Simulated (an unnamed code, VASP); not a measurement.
**Two plane-wave programs on Sc**

```
Sc
1.0
     3.22521    0.00000    0.00000
    -1.61261    2.79311    0.00000
     0.00000    0.00000    5.03125
Sc
2
Direct
  0.33333 0.66667 0.25000
  0.66667 0.33333 0.75000
```

Alike in both runs: functional LDA; k mesh 12 × 12 × 8; occupations fermi-dirac, width 0.15 eV; no spin polarisation.

The unnamed code relaxed the structure, and its values are those at the end. VASP's run is a single point on that final structure, the one shown.

```csv
,VASP,unnamed code
version,VASP 6.6.1,unnamed code
potentials or method,"VASP PAW LDA potentials, release 64 (Sc_sv)","scalar-relativistic, plane waves, PAW"
plane-wave cutoff (eV),520,420
valence electrons in the cell,22,22
```

The unnamed code gave:

```
gap on the k mesh at the Fermi level (eV) : none
pressure (GPa)                            : 0.0
```

Q: Which values does VASP return?

A: gap on the k mesh at the Fermi level (eV): none; pressure (GPa): 0.1.

The unnamed code warns that its potentials were made for another functional, while VASP's fit it. LDA's correlation is that of Perdew and Zunger in VASP and of Perdew and Wang (1992) in the unnamed code. A gap of «none» marks a metal or a gap that the smearing closes.

Run times:

|  | unnamed code | VASP |
| --- | --- | --- |
| wall time | 3.1 s | not given |
| run on | 4 threads | 1 core |
| processor | Intel Xeon 6975P-C (Granite Rapids) | Intel Xeon Platinum 8259CL (Skylake/Cascade Lake) |
| launch command | `dft run input.yaml --threads 4 --pin off --max-ram 10240MiB --backend cpu --events-out ev --progress --plain --runs-dir out` | `mpirun -np 1 vasp_std > vasp.out` |

Each time is that of a single run on a shared host, so it is rough. The unnamed code's time covers its whole relaxation, of 5 steps. The unnamed code was a development build.
